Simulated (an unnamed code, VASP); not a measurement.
One calculation of Rb, two programs

Contents of INCAR:

```
SYSTEM = Rb
PREC = Accurate ; ENCUT = 520
EDIFF = 1E-6 ; ISMEAR = -1
SIGMA = 0.03 ; LREAL = .False.
LASPH = .True. ; NELM = 100
ALGO = Normal ; ISIF = 2
LWAVE = .False. ; LCHARG = .True.
LELF = .True. ; LVHAR = .True.
NBANDS = 10
```

File KPOINTS:

```
Automatic mesh
0
Gamma
  8 8 8
  0 0 0
```

File POSCAR:

```
Rb
1.0
   -2.6859640533      2.6859640533      2.6859640533
    2.6859640533     -2.6859640533      2.6859640533
    2.6859640533      2.6859640533     -2.6859640533
Rb
1
Direct
    0.0000000000      0.0000000000      0.0000000000
```

Input for the unnamed code:

```yaml
crystal:
  lattice:
    - [-2.6859640533, 2.6859640533, 2.6859640533]
    - [2.6859640533, -2.6859640533, 2.6859640533]
    - [2.6859640533, 2.6859640533, -2.6859640533]
  atoms:
    - { symbol: Rb, position: [0.0, 0.0, 0.0] }
hamiltonian:
  xc: lda
  pseudopotentials:
    kind: paw
    paw:
      Rb: "pseudopotentials/Rb.paw"
basis:
  ecutwfc: 420
  fft_grid_basis: typed
kpoints:
  mp_grid: { grid: [8, 8, 8], shift: [0, 0, 0] }
magnetization:
  spin_polarized: false
scf:
  occupations: { method: fermi_dirac, width: 0.03 }
  lower_state_search: "off"
output:
  stress: true
  write_density: true
  write_potential: true
  elf: true
  volumetric_format: npy
```

Alike in both runs: task single point; functional LDA; k mesh 8 × 8 × 8; occupations fermi-dirac, width 0.03 eV; no spin polarisation.

|  | VASP | unnamed code |
| --- | --- | --- |
| version | VASP 6.6.1 | unnamed code |
| potentials or method | VASP PAW LDA potentials, release 64 (Rb_sv), cutoff 520 eV | plane waves (420 eV) with PAW, scalar-relativistic |
| valence electrons in the cell | 9 | 9 |

|  | VASP | unnamed code | unnamed code less VASP |
| --- | --- | --- | --- |
| pressure (GPa) | 0.0 | 0.0 | 0.00 |

LDA's correlation is that of Perdew and Zunger in VASP and of Perdew and Wang (1992) in the unnamed code.

Time and hardware:

|  | unnamed code | VASP |
| --- | --- | --- |
| wall time | 0.88 s | not given |
| run on | 2 threads | 1 core |
| processor | Arm Neoverse V2 | Intel Xeon 6975P-C |
| launch command | `dft run input.yaml --threads 2 --pin off --max-ram 5120MiB --backend cpu --events-out ev --progress --plain --runs-dir out` | `mpirun -np 1 vasp_std > vasp.out` |

Each time is that of a single run on a host shared with other jobs, which can slow it. A run may also have computed things that aren't shown. The unnamed code was a development build. These times show the scale of the cost.
